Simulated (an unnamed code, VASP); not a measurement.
**One calculation of PtS2, two programs**

POSCAR

```
PtS2
1.0
    3.5235577847      0.0000000000      0.0000000000
   -1.7617788924      3.0514905533      0.0000000000
    0.0000000000      0.0000000000     18.4923400962
S Pt
2 1
Direct
    0.3333333333      0.6666666667      0.4326115548
    0.6666666667      0.3333333333      0.5673884452
    0.0000000000      0.0000000000      0.5000000000
```

INCAR.step1

```
PREC = Accurate ; ENCUT = 400
EDIFF = 1E-5 ; ISMEAR = 0
SIGMA = 0.03 ; LREAL = F
LASPH = T ; NELM = 120
ALGO = Normal ; ISIF = 2
LWAVE = T ; LDIPOL = T
IDIPOL = 3 ; DIPOL = 0.5 0.5 0.500
NBANDS = 18 ; GGA = PE
GGA_COMPAT = F ; NELMDL = -8
```

Contents of INCAR.step2:

```
PREC = Accurate ; ENCUT = 400
EDIFF = 1E-6 ; ISMEAR = 0
SIGMA = 0.03 ; LREAL = F
LASPH = T ; NELM = 120
ALGO = Normal ; ISIF = 2
LWAVE = F ; LCHARG = T
LDIPOL = T ; IDIPOL = 3
DIPOL = 0.5 0.5 0.500 ; GGA = PE
LHFCALC = T ; HFSCREEN = 0.2079
PRECFOCK = Normal ; LELF = T
LVHAR = T ; LVACPOTAV = T
NBANDS = 18 ; ISTART = 1
GGA_COMPAT = F
```

KPOINTS

```
regular mesh
0
Gamma
  6 6 1
```

Input for the unnamed code:

```yaml
crystal:
  lattice:
    - [3.5235577847, 0.0, 0.0]
    - [-1.7617788924, 3.0514905533, 0.0]
    - [0.0, 0.0, 18.4923400962]
  atoms:
    - { symbol: S, position: [0.3333333333, 0.6666666667, 0.4326115548] }
    - { symbol: Pt, position: [0.0, 0.0, 0.5] }
    - { symbol: S, position: [0.6666666667, 0.3333333333, 0.5673884452] }
basis:
  ecutwfc: 420
kpoints:
  mp_grid: { grid: [6, 6, 1] }
hamiltonian:
  xc: hse06
  pseudopotentials: { kind: paw, paw: { folder: soft_1 } }
scf:
  occupations: { method: gaussian, width: 0.03 }
  n_extra_bands: 7
  max_iter: 160
output:
  eigenvalues: true
  write_density: true
  write_potential: true
  elf: true
  volumetric_format: npy
efield:
  axis: 3
  dipole_correction: true
```

Alike in both runs: task single point; functional HSE06; k mesh 6 × 6 × 1; occupations gaussian, width 0.03 eV; no spin polarisation.

|  | VASP | unnamed code |
| --- | --- | --- |
| version | VASP 6.6.1 | unnamed code |
| potentials or method | VASP PAW PBE potentials, release 64 (S, Pt) | scalar-relativistic, plane waves, PAW |
| plane-wave cutoff (eV) | 400 | 420 |
| valence electrons in the cell | 22 | 30 |

```csv
,VASP,unnamed code,unnamed code less VASP
gap on the k mesh at the Fermi level (eV),2.95,2.96,+0.011
least direct gap on the mesh (eV),3.00,3.01,+0.011
```

VASP's potentials hold 22 valence electrons a cell and the unnamed code's 30, so a difference there can come from the potentials and not from the codes. The unnamed code's warnings: xc potential rough in thin density.

Neither program's run includes spin-orbit coupling.

Run times:

|  | unnamed code | VASP |
| --- | --- | --- |
| wall time | 19 s | not given |
| run on | 4 threads | 1 core |
| processor | Intel Xeon Platinum 8259CL (Skylake/Cascade Lake) | virtual AMD Turin |
| launch command | `dft run input.yaml --threads 4 --pin off --max-ram 10240MiB --backend cpu --events-out ev --progress --plain --runs-dir out` | `mpirun -np 1 vasp_std > vasp.out` |

Each time is that of a single run on a shared host, so it is rough. A time includes anything else that the run computed. The unnamed code was a development build.
